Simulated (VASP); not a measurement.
HPb (chair sheet): electric field gradients with PBEsol

HPb (chair sheet), a slab with vacuum:

```
Pb H
1.0
     4.91182    0.00000    0.00000
    -2.45591    4.25376    0.00000
     0.00000    0.00000   20.42180
Pb H
2 2
Direct
  0.33333 0.66667 0.47994
  0.66667 0.33333 0.52006
  0.33333 0.66667 0.39174
  0.66667 0.33333 0.60826
```

```
Program                : VASP 6.6.1
Task                   : electric field gradients
Functional             : PBEsol
Potentials or basis    : VASP PAW PBE potentials, release 64 (Pb_d, H)
Cutoff                 : 520 eV
k mesh                 : 12 × 12 × 1
Occupations            : fermi-dirac, width 0.05 eV
Spin                   : no spin polarisation
Dipole correction      : yes
Further INCAR settings : ALGO = Normal; EDIFF = 1e-08; NBANDS = 23
```

```json
{"Largest force": "0.013 eV/Å", "Band gap on the k mesh": "zero (filled and empty bands touch)"}
```

Forces on the atoms (eV/Å):
```
Pb   0.000  0.000 -0.012
Pb   0.000  0.000  0.012
H    0.000  0.000  0.013
H    0.000  0.000 -0.013
```

Levels at points of the mesh, in eV from the Fermi level:
| k point | band 12 | band 13 | band 14 | band 15 | band 16 | band 17 | band 18 | band 19 |
| --- | --- | --- | --- | --- | --- | --- | --- | --- |
| (0.00, 0.00, 0.00) | -6.29 | -1.99 | -1.20 | -0.03 | -0.03 | 3.39 | 3.39 | 3.43 |
| (0.50, 0.00, 0.00) | -7.90 | -2.83 | -2.30 | -1.22 | 0.83 | 3.30 | 4.01 | 5.47 |

Electric field gradients, principal values (V/Å²):
| atom | least | middle | greatest (by size) |
| --- | --- | --- | --- |
| 1 Pb | 222.090 | 222.091 | -444.181 |
| 2 Pb | 222.090 | 222.091 | -444.181 |
| 3 H | -3.907 | -3.907 | 7.814 |
| 4 H | -3.907 | -3.907 | 7.814 |

It took 7.6 min on 1 thread of Intel Xeon 6975P-C (shared host), peak memory 0.64 GiB.

Caveat: without QUAD_EFG the Cq values of the log hold for a quadrupole moment of 1 mb, not for the nuclei; the PAW data sets were made with another functional, which shifts forces and pressure a little; spin-orbit coupling is left out, which moves the levels of the heavy elements.
